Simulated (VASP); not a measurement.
Input of a VASP 6.6.1 run:

File INCAR:

```
SYSTEM = SrTaO2
PREC = Accurate
ENCUT = 600
EDIFF = 1E-6
ISMEAR = 0
SIGMA = 0.2
LREAL = .FALSE.
LASPH = .TRUE.
NELM = 120
ALGO = Normal
ISIF = 2
LWAVE = .FALSE.
LCHARG = .TRUE.
GGA = PE
LELF = .TRUE.
LVHAR = .TRUE.
NBANDS = 24
GGA_COMPAT = .FALSE.
```

File KPOINTS:

```
Automatic mesh
0
G
  7 7 3
  0 0 0
```

File POSCAR:

```
SrTaO2
1.0
    2.8617556702      0.0000000000      0.0000000000
    0.0000000000      2.8617556702      0.0000000000
    0.0000000000      0.0000000000      7.0261881872
Sr Ta O
1 1 2
Direct
    0.5000000000      0.5000000000      0.7128150796
    0.0000000000      0.0000000000      0.2128093699
    0.5000000000      0.5000000000      0.3745162168
    0.5000000000      0.5000000000      0.0511133237
```

Potentials or basis: VASP PAW PBE potentials, release 64 (Sr_sv, Ta_pv, O).

Run with:

```bash
$ cat potpaw_PBE.64/Sr_sv/POTCAR potpaw_PBE.64/Ta_pv/POTCAR potpaw_PBE.64/O/POTCAR > POTCAR
$ mpirun -np 1 vasp_std > vasp.out
```

(1) Estimate the band gap on the k mesh.

(2) Estimate the largest force.

(3) Predict the pressure.

## Answers

(1) zero (an odd number of electrons rules out a gap without spin polarisation).

(2) 0.017 eV/Å.

(3) 0.3 GPa.

Caveat: spin-orbit coupling is left out, which moves the levels of the heavy elements; an odd number of electrons without spin polarisation forces a metal; a magnetic or distorted state may lie lower.

Cost: the PBE single point behind this (4 atoms in its input) needed 24 s of wall time on one MPI rank of Intel Xeon 8481C. The host was shared with other jobs.
